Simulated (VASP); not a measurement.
Crystal: TiTeW3.

```
Ti Te W
1.0
     4.68724    0.00000    0.00000
     0.00000    4.68724    0.00000
     0.00000    0.00000    4.68724
Ti Te W
1 1 3
Direct
  0.00000 0.00000 0.00000
  0.50000 0.50000 0.50000
  0.00000 0.50000 0.50000
  0.50000 0.00000 0.50000
  0.50000 0.50000 0.00000
```

The cell was built from a structure type or drawn by symmetry, and may not be a known phase.

```yaml
Program: VASP 6.6.1
Task: relaxation of cell and atoms
Functional: PBE
Potentials_or_basis: VASP PAW PBE potentials, release 64 (Ti_sv, Te, W_sv)
Cutoff: 500 eV
k_mesh: 4 × 4 × 4
Occupations: gaussian, width 0.1 eV
Spin: no spin polarisation
```

At the start: pressure 17.0 GPa; volume 20.60 Å³/atom.

Problem. Where does the relaxation end?

Solution. Over 4 steps the energy falls by 103.5 meV/atom and the volume is 22.75 Å³/atom (+10.5 %); space group Pm-3m (No. 221, to 0.1 Å) before and after.

The path:
```tsv
step	energy change (eV)	largest force (eV/Å)	pressure (GPa)	volume (Å³)
1	0.0000	0.0000	16.98	102.98
2	1.1503	0.0000	-17.38	139.06
3	-0.5155	0.0000	-0.88	114.42
4	-0.5175	0.0000	-0.12	113.77
```

Final structure:
```
Ti Te W
1.0
     4.84557    0.00000    0.00000
     0.00000    4.84557    0.00000
     0.00000    0.00000    4.84557
Ti Te W
1 1 3
Direct
  0.00000 0.00000 0.00000
  0.50000 0.50000 0.50000
  0.00000 0.50000 0.50000
  0.50000 0.00000 0.50000
  0.50000 0.50000 0.00000
```

Cost: the PBE cell relaxation behind this (5 atoms in its input) took 2.9 min of wall time on one MPI rank of Intel Xeon Platinum 8488C (Sapphire Rapids). Launch command: `mpirun -np 1 vasp_std > vasp.out`. The host was shared, so the time is rough.
